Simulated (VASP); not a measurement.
Input of a VASP 6.6.1 run:

Contents of INCAR:

```
SYSTEM = Co2W
PREC     = Accurate       ! precision mode
ENCUT    = 520            ! plane-wave cutoff, eV
EDIFF    = 1E-7           ! SCF threshold, eV
ISMEAR   = 0              ! smearing method
SIGMA    = 0.1            ! smearing width, eV
LREAL    = .FALSE.        ! projectors in reciprocal space
LASPH    = .TRUE.         ! aspherical terms in the spheres
NELM     = 150            ! most SCF steps
ALGO     = Normal         ! electronic algorithm
ISIF     = 2              ! what is computed and relaxed
LWAVE    = .FALSE.        ! write WAVECAR
LCHARG   = .FALSE.        ! write CHGCAR
ISPIN    = 2              ! spin polarisation
MAGMOM   = 3 3 3 3 0 0    ! initial moments
LORBIT   = 11             ! projections on sites
LMAXMIX  = 4              ! l up to which the mixer works
GGA      = PE             ! functional
NBANDS   = 45             ! bands
```

KPOINTS

```
Automatic mesh
0
G
  6 6 2
  0 0 0
```

POSCAR

```
Co2W
1.0
    2.6739399010      0.0000000029      0.0000000000
   -1.3369699530      2.3156998810      0.0000000000
    0.0000000000      0.0000000000     12.3562051836
Co W
4 2
Direct
    0.6666666667      0.3333333333      0.5788117675
    0.6666666667      0.3333333333      0.9211882325
    0.3333333333      0.6666666667      0.0788117675
    0.3333333333      0.6666666667      0.4211882325
    0.6666666667      0.3333333333      0.2500000000
    0.3333333333      0.6666666667      0.7500000000
```

Potentials or basis: VASP PAW PBE potentials, release 64 (Co, W_sv).

Launch:

```console
$ cat potpaw_PBE.64/Co/POTCAR potpaw_PBE.64/W_sv/POTCAR > POTCAR
$ mpirun -np 1 vasp_std > vasp.out
```

Problem. What does it give for the largest force?

Solution. 0.022 eV/Å.

Problem. What does it give for the net moment?

Solution. 3.47 μB per cell.

Problem. Predict the pressure.

Solution. 0.3 GPa.

Problem. Predict the site moments.

Solution. Co +1.00; W -0.17 μB.

Stress tensor (GPa, compression positive):
```
 0.64  0.00  0.00
 0.00  0.64  0.00
 0.00  0.00 -0.47
```

Caveat: the k points lie up to 0.45 Å⁻¹ apart.

Run time: the PBE single point behind this (6 atoms in its input) took 83 s on one MPI rank of Intel Xeon 6975P-C (Granite Rapids). The host was shared with other jobs.
